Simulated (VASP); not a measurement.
Os: single point with PBEsol

Os:

```
Os
1.0
     2.72738    0.00000    0.00000
    -1.36369    2.36198    0.00000
     0.00000    0.00000    4.31254
Os
2
Direct
  0.33333 0.66667 0.25000
  0.66667 0.33333 0.75000
```

```yaml
Program: VASP 6.6.1
Task: single point
Functional: PBEsol
Potentials_or_basis: VASP PAW PBE potentials, release 64 (Os)
Cutoff: 520 eV
k_mesh: 18 × 18 × 10
Occupations: fermi-dirac, width 0.05 eV
Spin: no spin polarisation
```

```yaml
Pressure: 0.5 GPa
Band_gap_on_the_k_mesh: zero (bands 8 and 9 overlap by 4.00 eV)
```

Levels at points of the mesh, in eV from the Fermi level:
```csv
k point,band 6,band 7,band 8,band 9,band 10,band 11
"(0.00, 0.00, 0.00)",-2.25,-2.25,-1.57,-1.57,-0.01,1.71
"(0.50, 0.00, 0.00)",-2.61,-1.92,2.08,2.64,2.76,4.47
"(0.00, 0.00, 0.50)",-3.29,-3.29,-3.29,0.91,0.91,0.91
"(0.50, 0.00, 0.50)",-1.22,-0.18,-0.18,2.41,2.41,3.33
```

Run time: 32 s on 1 thread of AMD EPYC 9R45 96-Core Processor (Zen 5) (shared host), peak memory 0.17 GiB.

Caveat: the PAW data sets were made with another functional, which shifts forces and pressure a little; spin-orbit coupling is left out, which moves the levels of the heavy elements.
